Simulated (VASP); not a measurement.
# KF (P6_3/mmc) in VASP: settings compared

Aim: see how the results for KF move with the level of theory and the settings. Levels: r2SCAN, HSE06, PBE0. Tasks: relaxation of cell and atoms, single point.

Everything below comes from runs of VASP 6.6.1. Logs are shortened: lines on timing, memory, paths and dates and some standing lists are left out, and cuts for length are marked.

## 1. The cell of the first run

It takes space group P6_3/mmc (No. 194, hexagonal). The conventional cell has a = 4.546 Å, b = 4.546 Å, c = 5.376 Å, α = 90.00°, β = 90.00°, γ = 120.00°. K (site symmetry -6m2) has 5 F at 2.62 to 2.69 Å within 3.5 Å. F (site symmetry -6m2) has 5 K at 2.62 to 2.69 Å within 3.5 Å.

## 2. Relaxation of cell and atoms, r2SCAN

File POSCAR:

```
KF
1.0
    4.5461919398      0.0000000000      0.0000000000
   -2.2730959699      3.9371177103      0.0000000000
    0.0000000000      0.0000000000      5.3759895421
K F
2 2
Direct
    0.3333333333      0.6666666667      0.2500000000
    0.6666666667      0.3333333333      0.7500000000
    0.6666666667      0.3333333333      0.2500000000
    0.3333333333      0.6666666667      0.7500000000
```

File INCAR.step1:

```
SYSTEM = KF
PREC = Accurate
ENCUT = 600
ISMEAR = -1
SIGMA = 0.02
LREAL = .False.
LASPH = .True.
NELM = 60
GGA = PE
ALGO = Normal
EDIFF = 1E-4
LWAVE = .True.
LCHARG = .False.
```

File INCAR.step2:

```
SYSTEM = KF
PREC = Accurate
ENCUT = 600
EDIFF = 1E-6
ISMEAR = -1
SIGMA = 0.02
LREAL = .False.
LASPH = .True.
NELM = 60
ALGO = Normal
ISIF = 3
LWAVE = .False.
LCHARG = .False.
METAGGA = R2SCAN
LMIXTAU = .True.
IBRION = 2
NSW = 80
EDIFFG = -0.005
ISTART = 1
```

File KPOINTS:

```
Automatic mesh
0
Gamma
  6 6 4
  0 0 0
```

Potentials or basis: VASP PAW PBE potentials, release 64 (K_sv, F).

Started as:

```
cat potpaw_PBE.64/K_sv/POTCAR potpaw_PBE.64/F/POTCAR > POTCAR
cp INCAR.step1 INCAR
mpirun -np 1 vasp_std > vasp.out
cp INCAR.step2 INCAR
mpirun -np 1 vasp_std > vasp.out
```

OUTCAR:

```text
SYSTEM = KF
   PREC = Accurate
   ENCUT = 600
   EDIFF = 1E-6
   ISMEAR = -1
   LREAL = .False.
   LASPH = .True.
   NELM = 60
   ISIF = 3
   METAGGA = R2SCAN
   IBRION = 2
   NSW = 80
   EDIFFG = -0.005
   ISTART = 1

 ion  position               nearest neighbor table
   1  0.333  0.667  0.250-   3 2.62   3 2.62   3 2.62   4 2.69   4 2.69   2 3.76   2 3.76   2 3.76
                             2 3.76   2 3.76   2 3.76
   2  0.667  0.333  0.750-   4 2.62   4 2.62   4 2.62   3 2.69   3 2.69   1 3.76   1 3.76   1 3.76
                             1 3.76   1 3.76   1 3.76
   3  0.667  0.333  0.250-   1 2.62   1 2.62   1 2.62   2 2.69   2 2.69
   4  0.333  0.667  0.750-   2 2.62   2 2.62   2 2.62   1 2.69   1 2.69

  LATTYP: Found a hexagonal cell.
 ALAT       =     4.5461919398
 C/A-ratio  =     1.1825258619

  Lattice vectors:

 A1 = (   4.5461919398,   0.0000000000,   0.0000000000)
 A2 = (  -2.2730959699,   3.9371177103,   0.0000000000)
 A3 = (   0.0000000000,   0.0000000000,   5.3759895421)

Analysis of symmetry for initial positions (statically):
=====================================================================
 Subroutine PRICEL returns:
 Original cell was already a primitive cell.

 Routine SETGRP: Setting up the symmetry group for a
 hexagonal supercell.

 Subroutine GETGRP returns: Found 24 space group operations
 (whereof 12 operations were pure point group operations)
 out of a pool of 24 trial point group operations.

The static configuration has the point symmetry D_3d.
 The point group associated with its full space group is D_6h.

Analysis of symmetry for dynamics (positions and initial velocities):
=====================================================================
 Subroutine PRICEL returns:
 Original cell was already a primitive cell.

 Routine SETGRP: Setting up the symmetry group for a
 hexagonal supercell.

 Subroutine GETGRP returns: Found 24 space group operations
 (whereof 12 operations were pure point group operations)
 out of a pool of 24 trial point group operations.

The dynamic configuration has the point symmetry D_3d.
 The point group associated with its full space group is D_6h.

 Subroutine INISYM returns: Found 24 space group operations
 (whereof 12 operations are pure point group operations),
 and found     1 'primitive' translations

----------------------------------------------------------------------------------------

                                     Primitive cell

  volume of cell :      96.2243

  direct lattice vectors                    reciprocal lattice vectors
     4.546191940  0.000000000  0.000000000     0.219964316  0.126996457  0.000000000
    -2.273095970  3.937117710  0.000000000     0.000000000  0.253992914  0.000000000
     0.000000000  0.000000000  5.375989542     0.000000000  0.000000000  0.186012267

  length of vectors
     4.546191940  4.546191940  5.375989542     0.253992914  0.253992914  0.186012267

  position of ions in fractional coordinates (direct lattice)
     0.333333333  0.666666667  0.250000000
     0.666666667  0.333333333  0.750000000
     0.666666667  0.333333333  0.250000000
     0.333333333  0.666666667  0.750000000

  ion indices of the primitive-cell ions
   primitive index   ion index
                 1           1
                 2           2
                 3           3
                 4           4

----------------------------------------------------------------------------------------

 KPOINTS: Automatic mesh

Automatic generation of k-mesh.
 Grid dimensions read from file:
 generate k-points for:    6    6    4

 Generating k-lattice:

  Cartesian coordinates                     Fractional coordinates (reciprocal lattice)
     0.036660719  0.021166076  0.000000000     0.166666667 -0.000000000  0.000000000
     0.000000000  0.042332152  0.000000000     0.000000000  0.166666667  0.000000000
     0.000000000  0.000000000  0.046503067     0.000000000  0.000000000  0.250000000

  Length of vectors
     0.042332152  0.042332152  0.046503067

  Shift w.r.t. Gamma in fractional coordinates (k-lattice)
     0.000000000  0.000000000  0.000000000

 Subroutine IBZKPT returns following result:
 ===========================================

 Found     21 irreducible k-points:

 Following reciprocal coordinates:
            Coordinates               Weight
  0.000000  0.000000  0.000000      1.000000
  0.166667  0.000000  0.000000      6.000000
  0.333333 -0.000000  0.000000      6.000000
  0.500000  0.000000  0.000000      3.000000
  0.166667  0.166667  0.000000      6.000000
  0.333333  0.166667  0.000000     12.000000
[... 13 lines left out ...]
  0.333333  0.166667  0.500000     12.000000
  0.333333  0.333333  0.500000      2.000000
   k-points           NKPTS =     21   k-points in BZ     NKDIM =     21   number of bands    NBANDS=     20
   number of dos      NEDOS =    301   number of ions     NIONS =      4
   total plane-waves  NPLWV =  62208
   dimension x,y,z NGX =    36 NGY =   36 NGZ =   48
   dimension x,y,z NGXF=    72 NGYF=   72 NGZF=   96
   ions per type =               2   2
   NGX,Y,Z   is equivalent  to a cutoff of  13.16, 13.16, 14.84 a.u.
   NGXF,Y,Z  is equivalent  to a cutoff of  26.33, 26.33, 29.69 a.u.
 SYSTEM =  KF
   PREC   = accura    normal or accurate (medium, high low for compatibility)
   ISTART =      1    job   : 0-new  1-cont  2-samecut
   ICHARG =      0    charge: 1-file 2-atom 10-const
   ISPIN  =      1    spin polarized calculation?
   LNONCOLLINEAR =      F non collinear calculations
   LSORBIT =      F    spin-orbit coupling
   LASPH  =      T    aspherical Exc in radial PAW
   ENCUT  =  600.0 eV  44.10 Ry    6.64 a.u.   9.08  9.08 10.74*2*pi/ulx,y,z
   NELM   =     60;   NELMIN=  2; NELMDL=  0     # of ELM steps
   EDIFF  = 0.1E-05   stopping-criterion for ELM
   LREAL  =      F    real-space projection
   EDIFFG = -.5E-02   stopping-criterion for IOM
   NSW    =     80    number of steps for IOM
   IBRION =      2    ionic relax: 0-MD 1-quasi-New 2-CG
   NFREE  =      1    steps in history (QN), initial steepest desc. (CG)
   ISIF   =      3    stress and relaxation
   ISYM   =      2    0-nonsym 1-usesym 2-fastsym
   POTIM  = 0.5000    time-step for ionic-motion
   TEBEG  =    0.0;   TEEND  =   0.0 temperature during run
   PSTRESS=    0.0 pullay stress
   NELECT =      32.0000    total number of electrons
   NUPDOWN=      -1.0000    fix difference up-down
   EMIN   =  10.00;   EMAX   =-10.00  energy-range for DOS
   EFERMI =   0.00;   METHOD = LEGACY
   ISMEAR =    -1;   SIGMA  =   0.02  broadening in eV -4-tet -1-fermi 0-gaus
   EFERMI_NEDOS =   21; number of points for ismear=-14 and -15
   IALGO  =     38    algorithm
   IMIX   =      4    mixing-type and parameters
     AMIX     =   0.40;   BMIX     =  1.00
     AMIX_MAG =   1.60;   BMIX_MAG =  1.00
  volume/ion in A,a.u.               =      24.06       162.34
  Fermi-wavevector in a.u.,A,eV,Ry     =   1.134218  2.143362 17.503229  1.286451
  Thomas-Fermi vector in A             =   2.270922
   LORBIT       =      0    0 simple, 1 ext, 2 COOP (PROOUT), +10 PAW based schemes
   METAGGA = R2SCAN    functional components
   LHFCALC =     F    Hartree Fock is set to
   AEXX    =    0.0000 exact exchange contribution
   IVDW    =     0    specifies the selected vdW correction
   LEPSILON=     F    determine dielectric tensor
   LRPA    =     F    only Hartree local field effects (RPA)
 conjugate gradient relaxation of ions
 non-spin polarized calculation
  energy-cutoff  :      600.00
  volume of cell :       96.22
 maximum number of plane-waves:      3240
   NGX = 19   NGY = 19   NGZ = 21

--------------------------------------- Ionic step        1  -------------------------------------------

 number of electron      32.0000012 magnetization

 Free energy of the ion-electron system (eV)
  ---------------------------------------------------
  ext. energy  EPLUGINS =         0.00000000
  ---------------------------------------------------
  free energy    TOTEN  =       -29.69409232 eV

  energy without entropy =      -29.69409232  energy(sigma->0) =      -29.69409232

------------------------ aborting loop because EDIFF is reached ----------------------------------------

  FORCE on cell =-STRESS in cart. coord.  units (eV):
  Direction    XX          YY          ZZ          XY          YZ          ZX
  --------------------------------------------------------------------------------------
  -------------------------------------------------------------------------------------
  Total       -0.6313623     -0.6313623     -0.8872623      0.0000000      0.0000000      0.0000000
  in kB      -10.5124668    -10.5124668    -14.7733180      0.0000000      0.0000000      0.0000000
  external PRESSURE =     -11.9327505 kB  Pullay stress =       0.0000000 kB

 VOLUME and BASIS-vectors are now :
 -----------------------------------------------------------------------------
  energy-cutoff  :      600.00
  volume of cell :       96.22
      direct lattice vectors                 reciprocal lattice vectors
     4.546191940  0.000000000  0.000000000     0.219964316  0.126996457  0.000000000
    -2.273095970  3.937117710  0.000000000     0.000000000  0.253992914  0.000000000
     0.000000000  0.000000000  5.375989542     0.000000000  0.000000000  0.186012267
[... 77 lines left out ...]
 POSITION                                       TOTAL-FORCE (eV/Angst)
 -----------------------------------------------------------------------------------
     -0.00000      2.58986      1.31890         0.000000     -0.000000      0.000000
      2.24289      1.29493      3.95669         0.000000      0.000000     -0.000000
      2.24289      1.29493      1.31890         0.000000      0.000000      0.000000
     -0.00000      2.58986      3.95669        -0.000000     -0.000000      0.000000
 -----------------------------------------------------------------------------------
    total drift:                               -0.000000     -0.000000     -0.000000

  FREE ENERGIE OF THE ION-ELECTRON SYSTEM (eV)
  ---------------------------------------------------
  free  energy   TOTEN  =       -29.7120656378 eV

  energy  without entropy=      -29.7120656378  energy(sigma->0) =      -29.71206564

--------------------------------------- Ionic step        4  -------------------------------------------

 number of electron      32.0000012 magnetization

 Free energy of the ion-electron system (eV)
  ---------------------------------------------------
  ext. energy  EPLUGINS =         0.00000000
  ---------------------------------------------------
  free energy    TOTEN  =       -29.71210123 eV

  energy without entropy =      -29.71210123  energy(sigma->0) =      -29.71210123

 E-fermi :  -3.4169     XC(G=0):  -7.7912

 val. band max:       -3.8356220869   @ k =   0.0000   0.0000   0.0000
 cond. band min:       2.1241686128   @ k =   0.0000   0.0000   0.0000
 fundamental gap:      5.9597906996
 Fermi energy:        -3.4169376169

 k-point     1 :       0.0000    0.0000    0.0000
  band No.  band energies     occupation
      1     -31.0291      2.00000
      2     -30.9154      2.00000
      3     -23.6649      2.00000
      4     -23.6367      2.00000
      5     -14.0252      2.00000
      6     -13.8123      2.00000
[... 12 lines left out ...]
     19       7.4435      0.00000
     20       7.4435      0.00000
[... 480 lines left out ...]
 POSITION                                       TOTAL-FORCE (eV/Angst)
 -----------------------------------------------------------------------------------
     -0.00000      2.58826      1.31774         0.000000      0.000000     -0.000000
      2.24150      1.29413      3.95323        -0.000000      0.000000     -0.000000
      2.24150      1.29413      1.31774         0.000000      0.000000      0.000000
     -0.00000      2.58826      3.95323        -0.000000     -0.000000      0.000000
 -----------------------------------------------------------------------------------
    total drift:                               -0.000000     -0.000000     -0.000000

  FREE ENERGIE OF THE ION-ELECTRON SYSTEM (eV)
  ---------------------------------------------------
  free  energy   TOTEN  =       -29.7121012307 eV

  energy  without entropy=      -29.7121012307  energy(sigma->0) =      -29.71210123

 reached required accuracy - stopping structural energy minimisation
```

Wall time 5.9 min (1 thread of AMD EPYC 9R45 (Zen 5), shared host); peak memory 0.26 GiB.

Results:

| Property | Result |
| --- | --- |
| Free energy | -29.7121 eV |
| Relaxed volume | 22.94 Å³/atom |
| Relaxed cell | a = 4.483 Å, b = 4.483 Å, c = 5.271 Å, α = 90.00°, β = 90.00°, γ = 120.00° |
| Space group after relaxing (to 0.1 Å) | P6_3/mmc (No. 194) |
| Energy gained by relaxing | 4.5 meV/atom |
| Ionic steps | 4 |
| Pressure after relaxing | 0.0 GPa |
| Band gap on the k mesh | 5.96 eV |

The path:
| step | energy change (eV) | largest force (eV/Å) | pressure (GPa) | volume (Å³) |
| --- | --- | --- | --- | --- |
| 1 | 0.0000 | 0.0000 | -1.19 | 96.22 |
| 2 | -0.0142 | 0.0000 | -0.57 | 93.75 |
| 3 | -0.0180 | 0.0000 | -0.06 | 91.93 |
| 4 | -0.0180 | 0.0000 | 0.00 | 91.74 |

Final structure:
```
K F
1.0
     4.48300    0.00000    0.00000
    -2.24150    3.88239    0.00000
     0.00000    0.00000    5.27098
K F
2 2
Direct
  0.33333 0.66667 0.25000
  0.66667 0.33333 0.75000
  0.66667 0.33333 0.25000
  0.33333 0.66667 0.75000
```

Levels at points of the mesh, in eV from the valence-band top:
| k point | band 12 | band 13 | band 14 | band 15 | band 16 | band 17 | band 18 | band 19 | band 20 |
| --- | --- | --- | --- | --- | --- | --- | --- | --- | --- |
| (0.00, 0.00, 0.00) | -0.31 | -0.30 | -0.30 | -0.15 | 0.00 | 5.96 | 10.74 | 11.28 | 11.28 |
| (0.50, 0.00, 0.00) | -0.33 | -0.18 | -0.12 | -0.11 | -0.08 | 7.78 | 9.45 | 10.00 | 10.33 |
| (0.00, 0.00, 0.50) | -0.47 | -0.33 | -0.33 | -0.33 | -0.33 | 7.59 | 7.59 | 11.74 | 11.74 |
| (0.50, 0.00, 0.50) | -0.61 | -0.30 | -0.30 | -0.17 | -0.17 | 8.53 | 8.53 | 11.57 | 11.57 |

Caveat: the PAW data sets were made with another functional, which shifts forces and pressure a little. A k mesh can miss the band edges.

(Continued in part 2 of 2.)
